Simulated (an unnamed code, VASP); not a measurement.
ScNb2O3 in VASP and in the unnamed code

The input INCAR:

```
SYSTEM = ScNb2O3
PREC     = Accurate       ! precision mode
ENCUT    = 600            ! plane-wave cutoff, eV
EDIFF    = 1E-6           ! SCF threshold, eV
ISMEAR   = 0              ! smearing method
SIGMA    = 0.1            ! smearing width, eV
LREAL    = .FALSE.        ! projectors in reciprocal space
LASPH    = .TRUE.         ! aspherical terms in the spheres
NELM     = 100            ! most SCF steps
ALGO     = Normal         ! electronic algorithm
ISIF     = 3              ! what is computed and relaxed
LWAVE    = .FALSE.        ! write WAVECAR
LCHARG   = .FALSE.        ! write CHGCAR
GGA      = PE             ! functional
IBRION   = 2              ! ionic algorithm
NSW      = 90             ! ionic steps
EDIFFG   = -0.04          ! ionic threshold
```

File KPOINTS:

```
Automatic mesh
0
G
  6 6 6
  0 0 0
```

POSCAR

```
ScNb2O3
1.0
    5.1268882100      0.0000000000      0.0000000000
   -2.5634441000      4.4400154300      0.0000000000
    0.0000000000      0.0000000000      3.3764932700
Sc Nb O
1 2 3
Direct
    0.0000000000      0.0000000000      0.0000000000
    0.6666666700      0.3333333300      0.0000000000
    0.3333333300      0.6666666700      0.0000000000
    0.0000000000      0.5000000000      0.5000000000
    0.5000000000      0.5000000000      0.5000000000
    0.5000000000      0.0000000000      0.5000000000
```

Input for the unnamed code:

```yaml
crystal:
  lattice:
    - [5.12688821, 0.0, 0.0]
    - [-2.5634441, 4.44001543, 0.0]
    - [0.0, 0.0, 3.37649327]
  atoms:
    - { symbol: Sc, position: [0.0, 0.0, 0.0] }
    - { symbol: Nb, position: [0.66666667, 0.33333333, 0.0] }
    - { symbol: Nb, position: [0.33333333, 0.66666667, 0.0] }
    - { symbol: O, position: [0.0, 0.5, 0.5] }
    - { symbol: O, position: [0.5, 0.5, 0.5] }
    - { symbol: O, position: [0.5, 0.0, 0.5] }
basis:
  ecutwfc: 420
kpoints:
  mp_grid: { grid: [6, 6, 6] }
hamiltonian:
  xc: pbe
scf:
  occupations: { method: gaussian, width: 0.1 }
  lower_state_search: "off"
output:
  forces: true
  stress: true
  eigenvalues: true
relax:
  adjacent_minimum: "off"
  f_tol: 0.04
  max_steps: 70
  cell: { stress_tol: 0.4 }
```

Alike in both runs: task relaxation of cell and atoms; functional PBE; k mesh 6 × 6 × 6; occupations gaussian, width 0.1 eV; no spin polarisation.

|  | VASP | unnamed code |
| --- | --- | --- |
| version | VASP 6.6.1 | unnamed code |
| potentials or method | VASP PAW PBE potentials, release 64 (Sc_sv, Nb_sv, O) | scalar-relativistic, plane waves, PAW |
| plane-wave cutoff (eV) | 600 | 420 |
| valence electrons in the cell | 55 | 55 |

```tsv
	VASP	unnamed code	unnamed code less VASP
gap on the k mesh at the Fermi level, each at its own relaxed structure (eV)	none	none	-
relaxed volume (Å³/atom)	12.50	12.50	-0.003
relaxed length of the cell vector where the two differ most in proportion (Å)	3.267	3.272	+0.0052
```

A gap of «none» marks a metal or a gap that the smearing closes.

Cost of the runs:

|  | VASP | unnamed code |
| --- | --- | --- |
| wall time | not given | 9.5 s |
| run on | 1 core | 1 thread |
| processor | Intel Xeon Platinum 8175M (Skylake/Cascade Lake) | AMD EPYC 9R45 (Zen 5) |
| launch command | `mpirun -np 1 vasp_std > vasp.out` | `dft run input.yaml --threads 1 --pin off --max-ram 2560MiB --backend cpu --events-out ev --progress --plain --runs-dir out` |

Each run was timed once on a shared host, so it is rough. The unnamed code's time covers its whole relaxation, of 5 steps. The unnamed code was a development build. These times show the scale of the cost.
